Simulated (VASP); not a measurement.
Here is a VASP 6.6.1 calculation.

Contents of INCAR:

```
PREC = Accurate
ENCUT = 520
EDIFF = 1E-6
ISMEAR = 0
SIGMA = 0.1
LREAL = F
LASPH = T
NELM = 80
ALGO = Fast
ISIF = 2
LWAVE = F
LCHARG = F
GGA = PS
NBANDS = 22
```

Contents of KPOINTS:

```
regular mesh
0
Gamma
  12 12 8
```

Contents of POSCAR:

```
Al3Ni2
1.0
    4.0031396444      0.0000000000      0.0000000000
   -2.0015698222      3.4668206269      0.0000000000
    0.1457839384      0.0000000000      4.8594646131
Al Ni
3 2
Direct
    0.0000000000      0.0000000000      0.0000000000
    0.3344059489      0.6669441051      0.6477925378
    0.6655940511      0.3330558949      0.3522074622
    0.3318053058      0.6667265193      0.1455481619
    0.6681946942      0.3332734807      0.8544518381
```

Potentials or basis: VASP PAW PBE potentials, release 64 (Al, Ni).

The run is started by

```console
$ cat potpaw_PBE.64/Al/POTCAR potpaw_PBE.64/Ni/POTCAR > POTCAR
$ mpirun -np 1 vasp_std > vasp.out
```

Question: What does it give for the band gap on the k mesh?

Answer: Zero (an odd number of electrons rules out a gap without spin polarisation).

Question: Estimate the pressure.

Answer: 0.3 GPa.

Question: Estimate the largest force.

Answer: 0.013 eV/Å.

Stress tensor (GPa, compression positive):
```
 0.25  0.00 -2.91
 0.00  0.23  0.03
-2.91  0.03  0.27
```

Caveat: the cell differs from its parent crystal (shear of c along a, cell held: +3.0 %, then relaxed in part); the PAW data sets were made with another functional, which shifts forces and pressure a little. Spin polarisation is off, so any magnetic state and its effect on volume and gap are missing.

Time and hardware: the PBEsol single point behind this (5 atoms in its input) took 20 min (wall time) on one MPI rank of Intel Xeon Platinum 8488C (Sapphire Rapids). The host was shared with other jobs.
